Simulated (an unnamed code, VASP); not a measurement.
**One calculation of Ca2SeO, two programs**

```
CELL_PARAMETERS angstrom
3.81879 0.00000 0.00000
0.00000 3.88286 0.00000
0.00000 0.00000 5.49445
ATOMIC_POSITIONS crystal
O 0.00000 0.00000 0.00000
Ca 0.00000 0.00000 0.50000
Ca 0.50000 0.50000 0.00000
Se 0.50000 0.50000 0.50000
```

Change from the starting cell: uniaxial_x strain -1.7%.

Alike in both runs: task single point; functional PBE; k mesh 6 × 6 × 6; occupations fermi-dirac, width 0.02 eV; no spin polarisation.

|  | VASP | unnamed code |
| --- | --- | --- |
| version | VASP 6.6.1 | unnamed code |
| potentials or method | VASP PAW PBE potentials, release 64 (O, Ca_sv, Se) | plane waves, PAW |
| plane-wave cutoff (eV) | 520 | 420 |
| valence electrons in the cell | 32 | 42 |

The unnamed code gave:

| Quantity | Value |
| --- | --- |
| gap on the k mesh at the Fermi level (eV) | 2.00 |
| pressure (GPa) | 2.1 |

What did VASP give for the same quantities?

gap on the k mesh at the Fermi level (eV): 1.98; pressure (GPa): 2.4.

VASP's potentials hold 32 valence electrons a cell and the unnamed code's 42, so a difference there can come from the potentials and not from the codes.

Time and hardware:

|  | VASP | unnamed code |
| --- | --- | --- |
| wall time | not given | 4.2 s |
| run on | 1 core | 4 threads |
| processor | Intel Xeon Platinum 8259CL (Skylake/Cascade Lake) | Arm Neoverse N1 |
| launch command | `mpirun -np 1 vasp_std > vasp.out` | `dft run input.yaml --threads 4 --pin off --max-ram 3686MiB --backend cpu --events-out ev --progress --plain --runs-dir out` |

Each time is that of a single run on a host shared with other jobs, which can slow it. A run may also have computed things that aren't shown. The unnamed code was a development build.
